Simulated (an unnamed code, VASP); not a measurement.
# CsCl: VASP beside the unnamed code

The input INCAR:

```
SYSTEM = CsCl
ALGO = Normal
EDIFF = 1E-8
ENCUT = 400
GGA_COMPAT = .FALSE.
ISIF = 2
ISMEAR = -1
LASPH = .TRUE.
LCHARG = .FALSE.
LEFG = .TRUE.
LREAL = .FALSE.
LWAVE = .FALSE.
NBANDS = 15
NELM = 120
PREC = Accurate
SIGMA = 0.02
```

Contents of KPOINTS:

```
k-points
0
G
  6 6 6
  0 0 0
```

The input POSCAR:

```
CsCl
1.0
    0.0000000000      3.5332457106      3.5332457106
    3.5332457106      0.0000000000      3.5332457106
    3.5332457106      3.5332457106      0.0000000000
Cs Cl
1 1
Direct
    0.0000000000      0.0000000000      0.0000000000
    0.5000000000      0.5000000000      0.5000000000
```

Input for the unnamed code:

```yaml
crystal:
  lattice:
    - [0.0, 3.5332457106, 3.5332457106]
    - [3.5332457106, 0.0, 3.5332457106]
    - [3.5332457106, 3.5332457106, 0.0]
  atoms:
    - { symbol: Cs, position: [0.0, 0.0, 0.0] }
    - { symbol: Cl, position: [0.5, 0.5, 0.5] }
kpoints:
  mp_grid: { grid: [6, 6, 6] }
scf:
  occupations: { method: fermi_dirac, width: 0.02 }
hamiltonian:
  xc: lda
  pseudopotentials: { kind: all_electron, datasets: crystal }
output:
  forces: true
  stress: true
  eigenvalues: true
  efg: { contact_densities: true }
```

Change from the starting cell: volume scaled by 1.02, crystal datasets.

Alike in both runs: task electric field gradients; functional LDA; k mesh 6 × 6 × 6; occupations fermi-dirac, width 0.02 eV; no spin polarisation.

|  | VASP | unnamed code |
| --- | --- | --- |
| version | VASP 6.6.1 | unnamed code |
| potentials or method | VASP PAW LDA potentials, release 64 (Cs_sv, Cl), cutoff 400 eV | all-electron PAW with datasets made for the crystal, scalar-relativistic |

```tsv
	VASP	unnamed code	unnamed code less VASP
gap on the k mesh at the Fermi level (eV)	4.43	4.43	-0.001
pressure (GPa)	-1.9	-1.9	-0.02
```

LDA's correlation is that of Perdew and Zunger in VASP and of Perdew and Wang (1992) in the unnamed code. The unnamed code ran all-electron here, and VASP with PAW potentials.

Spin-orbit coupling is off throughout.

Run times:

- unnamed code: 4.6 s of wall time on 1 thread of an Arm Neoverse V1, started by `dft run input.yaml --threads 1 --pin off --max-ram 3072MiB --backend cpu --events-out ev --progress --plain --runs-dir out`.

Each time is that of a single run on a host shared with other jobs, which can slow it. A time includes anything else that the run computed. The unnamed code was a development build. These times show the scale of the cost.
